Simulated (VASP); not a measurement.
Input of a VASP 6.6.1 run:

Contents of INCAR:

```
PREC     = Accurate       # precision mode
ENCUT    = 520            # plane-wave cutoff, eV
EDIFF    = 1E-7           # SCF threshold, eV
ISMEAR   = 0              # smearing method
SIGMA    = 0.1            # smearing width, eV
LREAL    = False          # projectors in reciprocal space
LASPH    = True           # aspherical terms in the spheres
NELM     = 80             # most SCF steps
ALGO     = Normal         # electronic algorithm
ISIF     = 2              # what is computed and relaxed
LWAVE    = False          # write WAVECAR
LCHARG   = False          # write CHGCAR
GGA      = PS             # functional
NBANDS   = 41             # bands
```

File KPOINTS:

```
regular mesh
0
Gamma
  15 15 4
```

File POSCAR:

```
AlCr2C
1.0
    2.8130321194      0.0000000000      0.0000000000
   -1.4065160597      2.4361572771      0.0000000000
    0.0000000000      0.0000000000     12.5928574814
Al Cr C
2 4 2
Direct
    0.6666666667      0.3333333333      0.2500000000
    0.3333333333      0.6666666667      0.7500000000
    0.3333333333      0.6666666667      0.4157001892
    0.6666666667      0.3333333333      0.9157001892
    0.6666666667      0.3333333333      0.5842998108
    0.3333333333      0.6666666667      0.0842998108
    0.0000000000      0.0000000000      0.5000000000
    0.0000000000      0.0000000000      0.0000000000
```

Potentials or basis: VASP PAW PBE potentials, release 64 (Al, Cr_pv, C).

Command:

```console
$ cat potpaw_PBE.64/Al/POTCAR potpaw_PBE.64/Cr_pv/POTCAR potpaw_PBE.64/C/POTCAR > POTCAR
$ mpirun -np 1 vasp_std > vasp.out
```

Problem. Estimate the largest force.

Solution. 0.031 eV/Å.

Problem. Predict the band gap on the k mesh.

Solution. Zero (bands 31 and 32 overlap by 0.86 eV).

Forces in eV/Å, atoms in the order of the input:
```
Al   0.000  0.000  0.000
Al   0.000  0.000  0.000
Cr   0.000  0.000 -0.031
Cr   0.000  0.000 -0.031
Cr   0.000  0.000  0.031
Cr   0.000  0.000  0.031
C    0.000  0.000  0.000
C    0.000  0.000  0.000
```

Caveat: the PAW data sets were made with another functional, which shifts forces and pressure a little; the run has no spin polarisation. Spin polarisation is off, so any magnetic state and its effect on volume and gap are missing.

Timing: the PBEsol single point behind this (8 atoms in its input) took 13 min of wall time on one MPI rank of Intel Xeon 8259CL. The host was shared with other jobs, which can slow a run.
